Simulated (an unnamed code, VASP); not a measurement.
**ScAl2: VASP beside the unnamed code**

The input INCAR:

```
SYSTEM = ScAl2
ALGO     = Fast           ! electronic algorithm
EDIFF    = 1E-7           ! SCF threshold, eV
ENCUT    = 520            ! plane-wave cutoff, eV
GGA      = PS             ! functional
ISIF     = 2              ! what is computed and relaxed
ISMEAR   = 0              ! smearing method
LASPH    = .True.         ! aspherical terms in the spheres
LCHARG   = .True.         ! write CHGCAR
LELF     = .True.         ! ELF
LREAL    = .False.        ! projectors in reciprocal space
LVHAR    = .True.       
LWAVE    = .False.        ! write WAVECAR
NBANDS   = 26             ! bands
NELM     = 100            ! most SCF steps
PREC     = Accurate       ! precision mode
SIGMA    = 0.1            ! smearing width, eV
```

File KPOINTS:

```
k-points
0
Gamma
  6 6 6
  0 0 0
```

POSCAR

```
ScAl2
1.0
   -0.0394514353      3.7305314630      3.7455902361
    3.7689344287     -0.0506590213      3.7567978222
    3.7709858887      3.7437905091     -0.0527104813
Sc Al
2 4
Direct
    0.5227941618      0.4986130679      0.4881348473
    0.7298280312      0.7588573922      0.7540102219
    0.1031493139      0.1186973092      0.1398684433
    0.6292448432      0.1420895101      0.0902557737
    0.1282378531      0.5969920162      0.1350130824
    0.1444938371      0.1635542221      0.6380465752
```

Input for the unnamed code:

```yaml
crystal:
  lattice:
    - [-0.0394514353, 3.730531463, 3.7455902361]
    - [3.7689344287, -0.0506590213, 3.7567978222]
    - [3.7709858887, 3.7437905091, -0.0527104813]
  atoms:
    - { symbol: Sc, position: [0.5227941618, 0.4986130679, 0.4881348473] }
    - { symbol: Sc, position: [0.7298280312, 0.7588573922, 0.7540102219] }
    - { symbol: Al, position: [0.1031493139, 0.1186973092, 0.1398684433] }
    - { symbol: Al, position: [0.6292448432, 0.1420895101, 0.0902557737] }
    - { symbol: Al, position: [0.1282378531, 0.5969920162, 0.1350130824] }
    - { symbol: Al, position: [0.1444938371, 0.1635542221, 0.6380465752] }
basis:
  ecutwfc: 420
kpoints:
  mp_grid: { grid: [6, 6, 6] }
hamiltonian:
  xc: pbesol
scf:
  occupations: { method: gaussian, width: 0.1 }
output:
  forces: true
  stress: true
  eigenvalues: true
```

Change from the starting cell: all atoms moved at random (sigma 0.1 Å), cell strained at random (1 %).

Alike in both runs: task single point; functional PBEsol; k mesh 6 × 6 × 6; occupations gaussian, width 0.1 eV; no spin polarisation.

```csv
,VASP,unnamed code
version,VASP 6.6.1,unnamed code
potentials or method,"VASP PAW PBE potentials, release 64 (Sc_sv, Al), cutoff 520 eV","scalar-relativistic, plane waves, PAW"
valence electrons in the cell,34,34
```

```csv
,VASP,unnamed code,unnamed code less VASP
gap on the k mesh at the Fermi level (eV),none,none,-
pressure (GPa),0.9,0.8,-0.11
"traceless stress, the component that is largest in VASP (GPa)",1.30,1.30,+0.001
rms of the force components (eV/Å),0.677,0.673,-0.0035
```

VASP's potentials were made for PBE, not for PBEsol. Atom by atom the forces differ by 0.004 eV/Å (rms over components). A gap of «none» marks a metal or a gap that the smearing closes.

Run times:

|  | VASP | unnamed code |
| --- | --- | --- |
| wall time | not given | 48 s |
| run on | 1 core | 1 thread |
| processor | Intel Xeon Platinum 8559C (Emerald Rapids) | Intel Xeon at 2.5 GHz (Skylake/Cascade Lake) |
| launch command | `mpirun -np 1 vasp_std > vasp.out` | `dft run input.yaml --threads 1 --pin off --max-ram 2560MiB --backend cpu --events-out ev --progress --plain --runs-dir out` |

Each run was timed once on a shared host, so it is rough. A time includes anything else that the run computed. The unnamed code was a development build.
